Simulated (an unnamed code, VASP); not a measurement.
## Bi: VASP beside the unnamed code

File POSCAR:

```
Bi
1.0
    4.5390002997      0.0000000000     -0.1361700090
   -2.2695001499      3.9308895673      0.0680850045
   -0.3548700000      0.0000000000     11.8290000000
Bi
2
Direct
    0.3333333333      0.6666666667      0.2500000000
    0.6666666667      0.3333333333      0.7500000000
```

The input INCAR.step1:

```
SYSTEM = Bi
ALGO     = Normal         ! electronic algorithm
EDIFF    = 1E-4           ! SCF threshold, eV
ENCUT    = 520            ! plane-wave cutoff, eV
GGA      = PE             ! functional
ISMEAR   = 0              ! smearing method
LASPH    = .TRUE.         ! aspherical terms in the spheres
LCHARG   = .FALSE.        ! write CHGCAR
LREAL    = .FALSE.        ! projectors in reciprocal space
LWAVE    = .TRUE.         ! write WAVECAR
NBANDS   = 22             ! bands
NELM     = 60             ! most SCF steps
PREC     = Accurate       ! precision mode
SIGMA    = 0.15           ! smearing width, eV
```

Contents of INCAR.step2:

```
SYSTEM = Bi
ALGO     = Normal         ! electronic algorithm
EDIFF    = 1E-6           ! SCF threshold, eV
ENCUT    = 520            ! plane-wave cutoff, eV
ISIF     = 2              ! what is computed and relaxed
ISMEAR   = 0              ! smearing method
ISTART   = 1            
LASPH    = .TRUE.         ! aspherical terms in the spheres
LCHARG   = .FALSE.        ! write CHGCAR
LMIXTAU  = .TRUE.       
LREAL    = .FALSE.        ! projectors in reciprocal space
LWAVE    = .FALSE.        ! write WAVECAR
METAGGA  = R2SCAN         ! meta-GGA
NBANDS   = 22             ! bands
NELM     = 60             ! most SCF steps
PREC     = Accurate       ! precision mode
SIGMA    = 0.15           ! smearing width, eV
```

Contents of KPOINTS:

```
k-points
0
G
  12 12 4
  0 0 0
```

Input for the unnamed code:

```yaml
crystal:
  lattice:
    - [4.5390002997, 0.0, -0.136170009]
    - [-2.2695001499, 3.9308895673, 0.0680850045]
    - [-0.35487, 0.0, 11.829]
  atoms:
    - { symbol: Bi, position: [0.3333333333, 0.6666666667, 0.25] }
    - { symbol: Bi, position: [0.6666666667, 0.3333333333, 0.75] }
basis:
  ecutwfc: 500
kpoints:
  mp_grid: { grid: [12, 12, 4] }
hamiltonian:
  xc: r2scan
scf:
  occupations: { method: gaussian, width: 0.15 }
output:
  forces: true
  stress: true
  eigenvalues: true
```

Change from the starting cell: strain -0.0600 x Voigt [0, 0, 0, 0, 1, 0], atoms carried along.

Alike in both runs: task single point; functional r2SCAN; k mesh 12 × 12 × 4; occupations gaussian, width 0.15 eV; no spin polarisation.

|  | VASP | unnamed code |
| --- | --- | --- |
| version | VASP 6.6.1 | unnamed code |
| potentials or method | VASP PAW PBE potentials, release 64 (Bi_d) | scalar-relativistic, plane waves, PAW |
| plane-wave cutoff (eV) | 520 | 500 |
| valence electrons in the cell | 30 | 30 |

```tsv
	VASP	unnamed code	unnamed code less VASP
gap on the k mesh at the Fermi level (eV)	none	none	-
pressure (GPa)	-3.5	-3.5	+0.02
traceless stress, the component that is largest in VASP (GPa)	3.01	3.01	-0.002
```

VASP's potentials were made for PBE, not for r2SCAN. A gap of «none» marks a metal or a gap that the smearing closes. The functional is the same, so the differences come from potentials, cutoffs and numerics.

Spin-orbit coupling is off throughout.

Cost of the runs:

|  | VASP | unnamed code |
| --- | --- | --- |
| wall time | not given | 81 s |
| run on | 1 core | 1 thread |
| processor | virtual AMD Turin | Arm Neoverse V1 |
| launch command | `mpirun -np 1 vasp_std > vasp.out` | `dft run input.yaml --threads 1 --pin off --max-ram 2560MiB --backend cpu --events-out ev --progress --plain --runs-dir out` |

Each time is that of a single run on a host shared with other jobs, which can slow it. A run may also have computed things that aren't shown. The unnamed code was a development build.
